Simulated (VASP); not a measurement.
Wanted: the native input for a VASP 6.6.1 run.

- Task: single point
- Functional: PBE
- Potentials or basis: VASP PAW PBE potentials, release 64 (Br, S)
- Cutoff: 520 eV
- k mesh: 10 × 10 × 10
- Occupations: fermi-dirac, width 0.05 eV
- Spin: no spin polarisation
- Dipole correction: no
- Further INCAR settings: ALGO = Normal; EDIFF = 1e-07; NBANDS = 22

The structure of SBr3 lies in POSCAR:

```
SBr3
1.0
   -1.9018850422      1.9018850422      7.9548661379
    1.9018850422     -1.9018850422      7.9548661379
    1.9018850422      1.9018850422     -7.9548661379
Br S
3 1
Direct
    0.5000000000      0.5000000000      0.0000000000
    0.2500000000      0.7500000000      0.5000000000
    0.7500000000      0.2500000000      0.5000000000
    0.0000000000      0.0000000000      0.0000000000
```

One way to write it, as run:

INCAR

```
SYSTEM = SBr3
PREC = Accurate ; ENCUT = 520
EDIFF = 1E-7 ; ISMEAR = -1
SIGMA = 0.05 ; LREAL = .FALSE.
LASPH = .TRUE. ; NELM = 100
ALGO = Normal ; ISIF = 2
LWAVE = .FALSE. ; LCHARG = .FALSE.
GGA = PE ; NBANDS = 22
```

KPOINTS

```
Automatic mesh
0
G
  10 10 10
  0 0 0
```

Potentials or basis: VASP PAW PBE potentials, release 64 (Br, S).

Launch:

```bash
$ cat potpaw_PBE.64/Br/POTCAR potpaw_PBE.64/S/POTCAR > POTCAR
$ mpirun -np 1 vasp_std > vasp.out
```

It gave:

```json
{
 "Pressure": "2.7 GPa",
 "Band gap on the k mesh": "zero (an odd number of electrons rules out a gap without spin polarisation)"
}
```

Caveat: an odd number of electrons without spin polarisation forces a metal; a magnetic or distorted state may lie lower.

Wall time 23 min on 1 thread of Oxide Virtual Turin-like Processor, on a shared host, peak memory 0.64 GiB.
